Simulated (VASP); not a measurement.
Wanted: the native input for a VASP 6.6.1 run.

```yaml
Task: single point
Functional: LDA
Potentials_or_basis: VASP PAW LDA potentials, release 64 (Ir, C)
Cutoff: 520 eV
k_mesh: 12 × 12 × 1
Occupations: gaussian, width 0.1 eV
Spin: collinear spin
Starting_moments: "[0.0, 0.0, 0.0, 2.0] μB"
Dipole_correction: yes
Further_INCAR_settings: ALGO = Normal; EDIFF = 1e-06; NBANDS = 28
```

The structure of Ir3C lies in POSCAR:

```
Ir3C
1.0
    2.6946510889      0.0000000000      0.0000000000
   -1.3473255444      2.3336362973      0.0000000000
    0.0000000000      0.0000000000     21.2769546740
Ir C
3 1
Direct
    0.6666666667      0.3333333333      0.1879968286
    0.3333333333      0.6666666667      0.2885049938
    0.0000000000      0.0000000000      0.3890103072
    0.3333333333     -0.3333333333      0.4590391258
```

These files were run (other wordings do the same):

INCAR

```
SYSTEM = Ir3C
  ALGO = Normal
  DIPOL = 0.5 0.5 0.331
  EDIFF = 1E-6
  ENCUT = 520
  IDIPOL = 3
  ISIF = 2
  ISMEAR = 0
  ISPIN = 2
  LASPH = .True.
  LCHARG = .False.
  LDIPOL = .True.
  LMAXMIX = 4
  LORBIT = 11
  LREAL = .False.
  LWAVE = .False.
  MAGMOM = 0 0 0 2
  NBANDS = 28
  NELM = 150
  PREC = Accurate
  SIGMA = 0.1
```

KPOINTS

```
k-points
0
Gamma
  12 12 1
  0 0 0
```

Potentials or basis: VASP PAW LDA potentials, release 64 (Ir, C).

Command:

```console
$ cat potpaw_LDA.64/Ir/POTCAR potpaw_LDA.64/C/POTCAR > POTCAR
$ mpirun -np 1 vasp_std > vasp.out
```

Results of the run:

```
Largest force                                         : 3.599 eV/Å
Net moment                                            : 0.00 μB per cell
Valence electrons inside the program's atomic spheres : Ir 8.27, 8.59, 8.73; C 2.13
```

Wall time 2.6 min on 1 thread of Intel(R) Xeon(R) 6975P-C (Granite Rapids), on a shared host, peak memory 0.28 GiB.
